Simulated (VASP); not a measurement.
# KBr (F-43m) in VASP: relaxation of cell and atoms with PBE

Aim: the relaxation of cell and atoms of KBr with PBE.

Everything below comes from runs of VASP 6.6.1. Logs are shortened: lines on timing, memory, paths and dates and some standing lists are left out, and cuts for length are marked.

### Step 1. The cell of the first run

Symmetry: F-43m, No. 216, cubic system. Conventional cell: a = 6.865 Å, b = 6.865 Å, c = 6.865 Å, α = 90.00°, β = 90.00°, γ = 90.00°. K (site symmetry -43m) has 4 Br at 2.97 Å within 3.9 Å. Within 3.9 Å of Br (site symmetry -43m) lie 4 K at 2.97 Å.

The cell was generated, and may not be a known phase.

### Step 2. Relaxation of cell and atoms, PBE

The input, INCAR:

```
  ALGO = Normal
  EDIFF = 1E-7
  EDIFFG = -0.08
  ENCUT = 500
  GGA = PE
  GGA_COMPAT = False
  IBRION = 2
  ISIF = 3
  ISMEAR = 0
  LASPH = True
  LCHARG = False
  LREAL = False
  LWAVE = False
  NELM = 120
  NELMIN = 4
  NSW = 36
  PREC = Accurate
  SIGMA = 0.15
```

The input, KPOINTS:

```
k-points
0
Gamma
  4 4 4
```

The input, POSCAR:

```
KBr
1.0
    0.0000000000      3.4326269600      3.4326269600
    3.4326269600      0.0000000000      3.4326269600
    3.4326269600      3.4326269600      0.0000000000
K Br
1 1
Direct
    0.7500000000      0.7500000000      0.7500000000
    0.0000000000      0.0000000000      0.0000000000
```

Potentials or basis: VASP PAW PBE potentials, release 64 (K_sv, Br).

Started as:

```
$ cat potpaw_PBE.64/K_sv/POTCAR potpaw_PBE.64/Br/POTCAR > POTCAR
$ mpirun -np 1 vasp_std > vasp.out
```

OUTCAR:

```text
EDIFF = 1E-7
   EDIFFG = -0.08
   ENCUT = 500
   GGA = PE
   IBRION = 2
   ISIF = 3
   ISMEAR = 0
   LASPH = True
   LREAL = False
   NELM = 120
   NELMIN = 4
   NSW = 36
   PREC = Accurate

 ion  position               nearest neighbor table
   1  0.750  0.750  0.750-   2 2.97   2 2.97   2 2.97   2 2.97
   2  0.000  0.000  0.000-   1 2.97   1 2.97   1 2.97   1 2.97

  LATTYP: Found a face centered cubic cell.
 ALAT       =     6.8652539200

  Lattice vectors:

 A1 = (   0.0000000000,   3.4326269600,   3.4326269600)
 A2 = (   3.4326269600,   0.0000000000,   3.4326269600)
 A3 = (   3.4326269600,   3.4326269600,   0.0000000000)

Analysis of symmetry for initial positions (statically):
=====================================================================
 Subroutine PRICEL returns:
 Original cell was already a primitive cell.

 Routine SETGRP: Setting up the symmetry group for a
 face centered cubic supercell.

 Subroutine GETGRP returns: Found 24 space group operations
 (whereof 24 operations were pure point group operations)
 out of a pool of 48 trial point group operations.

The static configuration has the point symmetry T_d .

Analysis of symmetry for dynamics (positions and initial velocities):
=====================================================================
 Subroutine PRICEL returns:
 Original cell was already a primitive cell.

 Routine SETGRP: Setting up the symmetry group for a
 face centered cubic supercell.

 Subroutine GETGRP returns: Found 24 space group operations
 (whereof 24 operations were pure point group operations)
 out of a pool of 48 trial point group operations.

The dynamic configuration has the point symmetry T_d .

 Subroutine INISYM returns: Found 24 space group operations
 (whereof 24 operations are pure point group operations),
 and found     1 'primitive' translations

----------------------------------------------------------------------------------------

                                     Primitive cell

  volume of cell :      80.8928

  direct lattice vectors                    reciprocal lattice vectors
     0.000000000  3.432626960  3.432626960    -0.145661036  0.145661036  0.145661036
     3.432626960  0.000000000  3.432626960     0.145661036 -0.145661036  0.145661036
     3.432626960  3.432626960  0.000000000     0.145661036  0.145661036 -0.145661036

  length of vectors
     4.854467601  4.854467601  4.854467601     0.252292315  0.252292315  0.252292315

  position of ions in fractional coordinates (direct lattice)
     0.750000000  0.750000000  0.750000000
     0.000000000  0.000000000  0.000000000

  ion indices of the primitive-cell ions
   primitive index   ion index
                 1           1
                 2           2

----------------------------------------------------------------------------------------

 KPOINTS: k-points

Automatic generation of k-mesh.
 Grid dimensions read from file:
 generate k-points for:    4    4    4

 Generating k-lattice:

  Cartesian coordinates                     Fractional coordinates (reciprocal lattice)
    -0.036415259  0.036415259  0.036415259     0.250000000  0.000000000  0.000000000
     0.036415259 -0.036415259  0.036415259     0.000000000  0.250000000  0.000000000
     0.036415259  0.036415259 -0.036415259     0.000000000  0.000000000  0.250000000

  Length of vectors
     0.063073079  0.063073079  0.063073079

  Shift w.r.t. Gamma in fractional coordinates (k-lattice)
     0.000000000  0.000000000  0.000000000

 Subroutine IBZKPT returns following result:
 ===========================================

 Found      8 irreducible k-points:

 Following reciprocal coordinates:
            Coordinates               Weight
  0.000000  0.000000  0.000000      1.000000
  0.250000  0.000000  0.000000      8.000000
  0.500000  0.000000  0.000000      4.000000
  0.250000  0.250000  0.000000      6.000000
  0.500000  0.250000  0.000000     24.000000
 -0.250000  0.250000  0.000000     12.000000
  0.500000  0.500000  0.000000      3.000000
 -0.250000  0.500000  0.250000      6.000000
   k-points           NKPTS =      8   k-points in BZ     NKDIM =      8   number of bands    NBANDS=     12
   number of dos      NEDOS =    301   number of ions     NIONS =      2
   total plane-waves  NPLWV =  46656
   dimension x,y,z NGX =    36 NGY =   36 NGZ =   36
   dimension x,y,z NGXF=    72 NGYF=   72 NGZF=   72
   ions per type =               1   1
   NGX,Y,Z   is equivalent  to a cutoff of  12.33, 12.33, 12.33 a.u.
   NGXF,Y,Z  is equivalent  to a cutoff of  24.66, 24.66, 24.66 a.u.
 SYSTEM =  unknown system
   PREC   = accura    normal or accurate (medium, high low for compatibility)
   ISTART =      0    job   : 0-new  1-cont  2-samecut
   ICHARG =      2    charge: 1-file 2-atom 10-const
   ISPIN  =      1    spin polarized calculation?
   LNONCOLLINEAR =      F non collinear calculations
   LSORBIT =      F    spin-orbit coupling
   LASPH  =      T    aspherical Exc in radial PAW
   ENCUT  =  500.0 eV  36.75 Ry    6.06 a.u.   8.85  8.85  8.85*2*pi/ulx,y,z
   NELM   =    120;   NELMIN=  4; NELMDL= -5     # of ELM steps
   EDIFF  = 0.1E-06   stopping-criterion for ELM
   LREAL  =      F    real-space projection
   EDIFFG = -.8E-01   stopping-criterion for IOM
   NSW    =     36    number of steps for IOM
   IBRION =      2    ionic relax: 0-MD 1-quasi-New 2-CG
   NFREE  =      1    steps in history (QN), initial steepest desc. (CG)
   ISIF   =      3    stress and relaxation
   ISYM   =      2    0-nonsym 1-usesym 2-fastsym
   POTIM  = 0.5000    time-step for ionic-motion
   TEBEG  =    0.0;   TEEND  =   0.0 temperature during run
   PSTRESS=    0.0 pullay stress
   NELECT =      16.0000    total number of electrons
   NUPDOWN=      -1.0000    fix difference up-down
   EMIN   =  10.00;   EMAX   =-10.00  energy-range for DOS
   EFERMI =   0.00;   METHOD = LEGACY
   ISMEAR =     0;   SIGMA  =   0.15  broadening in eV -4-tet -1-fermi 0-gaus
   EFERMI_NEDOS =   21; number of points for ismear=-14 and -15
   IALGO  =     38    algorithm
   IMIX   =      4    mixing-type and parameters
     AMIX     =   0.40;   BMIX     =  1.00
     AMIX_MAG =   1.60;   BMIX_MAG =  1.00
  volume/ion in A,a.u.               =      40.45       272.95
  Fermi-wavevector in a.u.,A,eV,Ry     =   0.953846  1.802507 12.378880  0.909822
  Thomas-Fermi vector in A             =   2.082538
   LORBIT       =      0    0 simple, 1 ext, 2 COOP (PROOUT), +10 PAW based schemes
   GGA     = PE    functional components
   LHFCALC =     F    Hartree Fock is set to
   AEXX    =    0.0000 exact exchange contribution
   IVDW    =     0    specifies the selected vdW correction
   LEPSILON=     F    determine dielectric tensor
   LRPA    =     F    only Hartree local field effects (RPA)
 conjugate gradient relaxation of ions
 non-spin polarized calculation
 Gauss-broadening in eV      SIGMA  =   0.15
  energy-cutoff  :      500.00
  volume of cell :       80.89
 maximum number of plane-waves:      2085
   NGX = 17   NGY = 17   NGZ = 17

--------------------------------------- Ionic step        1  -------------------------------------------

 number of electron      16.0000000 magnetization

 Free energy of the ion-electron system (eV)
  ---------------------------------------------------
  ext. energy  EPLUGINS =         0.00000000
  ---------------------------------------------------
  free energy    TOTEN  =        -5.81645859 eV

  energy without entropy =       -5.81645859  energy(sigma->0) =       -5.81645859

------------------------ aborting loop because EDIFF is reached ----------------------------------------

  FORCE on cell =-STRESS in cart. coord.  units (eV):
  Direction    XX          YY          ZZ          XY          YZ          ZX
  --------------------------------------------------------------------------------------
  -------------------------------------------------------------------------------------
  Total        1.9937092      1.9937092      1.9937092     -0.0000000      0.0000000     -0.0000000
  in kB       39.4877670     39.4877670     39.4877670     -0.0000000      0.0000000     -0.0000000
  external PRESSURE =      39.4877670 kB  Pullay stress =       0.0000000 kB

 VOLUME and BASIS-vectors are now :
 -----------------------------------------------------------------------------
  energy-cutoff  :      500.00
  volume of cell :       80.89
      direct lattice vectors                 reciprocal lattice vectors
     0.000000000  3.432626960  3.432626960    -0.145661036  0.145661036  0.145661036
     3.432626960  0.000000000  3.432626960     0.145661036 -0.145661036  0.145661036
     3.432626960  3.432626960  0.000000000     0.145661036  0.145661036 -0.145661036

 POSITION                                       TOTAL-FORCE (eV/Angst)
 -----------------------------------------------------------------------------------
      5.14894      5.14894      5.14894        -0.000000     -0.000000     -0.000000
      0.00000      0.00000      0.00000         0.000000      0.000000      0.000000
 -----------------------------------------------------------------------------------
    total drift:                               -0.000000     -0.000000      0.000000

  FREE ENERGIE OF THE ION-ELECTRON SYSTEM (eV)
  ---------------------------------------------------
  free  energy   TOTEN  =        -5.8164585922 eV
[... 53 lines left out ...]
 VOLUME and BASIS-vectors are now :
 -----------------------------------------------------------------------------
  energy-cutoff  :      500.00
  volume of cell :      100.18
      direct lattice vectors                 reciprocal lattice vectors
     0.000000000  3.686223539  3.686223539    -0.135640173  0.135640173  0.135640173
     3.686223539  0.000000000  3.686223539     0.135640173 -0.135640173  0.135640173
     3.686223539  3.686223539 -0.000000000     0.135640173  0.135640173 -0.135640173

 POSITION                                       TOTAL-FORCE (eV/Angst)
 -----------------------------------------------------------------------------------
      5.52934      5.52934      5.52934         0.000000      0.000000      0.000000
      0.00000      0.00000      0.00000        -0.000000     -0.000000     -0.000000
 -----------------------------------------------------------------------------------
    total drift:                               -0.000000     -0.000000     -0.000000

  FREE ENERGIE OF THE ION-ELECTRON SYSTEM (eV)
  ---------------------------------------------------
  free  energy   TOTEN  =        -6.0323097179 eV

  energy  without entropy=       -6.0323097179  energy(sigma->0) =       -6.03230972

--------------------------------------- Ionic step        4  -------------------------------------------

 number of electron      16.0000001 magnetization

 Free energy of the ion-electron system (eV)
  ---------------------------------------------------
  ext. energy  EPLUGINS =         0.00000000
  ---------------------------------------------------
  free energy    TOTEN  =        -6.03491604 eV

  energy without entropy =       -6.03491604  energy(sigma->0) =       -6.03491604

 E-fermi :  -2.4692     XC(G=0):  -5.8676

 val. band max:       -3.1825431417   @ k =  -0.2500   0.2500   0.0000
 cond. band min:       1.0566052932   @ k =   0.0000   0.0000   0.0000
 fundamental gap:      4.2391484350
 Fermi energy:        -2.4692323451

 k-point     1 :       0.0000    0.0000    0.0000
  band No.  band energies     occupation
      1     -31.0349      2.00000
      2     -15.0492      2.00000
      3     -14.5282      2.00000
      4     -14.5282      2.00000
      5     -14.5282      2.00000
      6      -3.1953      2.00000
      7      -3.1953      2.00000
      8      -3.1953      2.00000
      9       1.0566      0.00000
     10       5.3914      0.00000
     11       5.3914      0.00000
     12       6.3491      0.00000

 k-point     2 :       0.2500    0.0000    0.0000
  band No.  band energies     occupation
      1     -31.0342      2.00000
      2     -15.1604      2.00000
      3     -14.5311      2.00000
      4     -14.5311      2.00000
      5     -14.4055      2.00000
      6      -3.4046      2.00000
      7      -3.1892      2.00000
      8      -3.1892      2.00000
      9       1.9202      0.00000
     10       5.0326      0.00000
     11       5.0326      0.00000
     12       5.3418      0.00000
[... 101 lines left out ...]
 VOLUME and BASIS-vectors are now :
 -----------------------------------------------------------------------------
  energy-cutoff  :      500.00
  volume of cell :      102.76
      direct lattice vectors                 reciprocal lattice vectors
     0.000000000  3.717564139  3.717564139    -0.134496671  0.134496671  0.134496671
     3.717564139  0.000000000  3.717564139     0.134496671 -0.134496671  0.134496671
     3.717564139  3.717564139 -0.000000000     0.134496671  0.134496671 -0.134496671

 POSITION                                       TOTAL-FORCE (eV/Angst)
 -----------------------------------------------------------------------------------
      5.57635      5.57635      5.57635         0.000000     -0.000000     -0.000000
      0.00000      3.71756      3.71756        -0.000000      0.000000      0.000000
 -----------------------------------------------------------------------------------
    total drift:                               -0.000000     -0.000000     -0.000000

  FREE ENERGIE OF THE ION-ELECTRON SYSTEM (eV)
  ---------------------------------------------------
  free  energy   TOTEN  =        -6.0349160433 eV

  energy  without entropy=       -6.0349160433  energy(sigma->0) =       -6.03491604

 reached required accuracy - stopping structural energy minimisation
```

It took 51 s on 1 thread of Intel Xeon 6975P-C (Granite Rapids), shared host; peak memory 0.21 GiB.

Results:

| Item | Value |
| --- | --- |
| Free energy | -6.0349 eV |
| Relaxed volume | 51.38 Å³/atom |
| Relaxed cell | a = 5.257 Å, b = 5.257 Å, c = 5.257 Å, α = 60.00°, β = 60.00°, γ = 60.00° |
| Space group after relaxing (to 0.1 Å) | F-43m (No. 216) |
| Energy gained by relaxing | 109.2 meV/atom |
| Ionic steps | 4 |
| Pressure after relaxing | 0.0 GPa |
| Band gap on the k mesh | 4.24 eV (least direct gap 4.25 eV) |

The path:
```tsv
step	energy change (eV)	largest force (eV/Å)	pressure (GPa)	volume (Å³)
1	0.0000	0.0000	3.95	80.89
2	-0.1844	0.0000	1.20	93.13
3	-0.2159	0.0000	0.29	100.18
4	-0.2185	0.0000	0.04	102.76
```

Final structure:
```
CELL_PARAMETERS angstrom
0.00000 3.71756 3.71756
3.71756 0.00000 3.71756
3.71756 3.71756 0.00000
ATOMIC_POSITIONS crystal
K 0.75000 0.75000 0.75000
Br 0.00000 0.00000 0.00000
```

Caveat: the volume moved by over 15 % at a fixed basis, so the end points are rough.
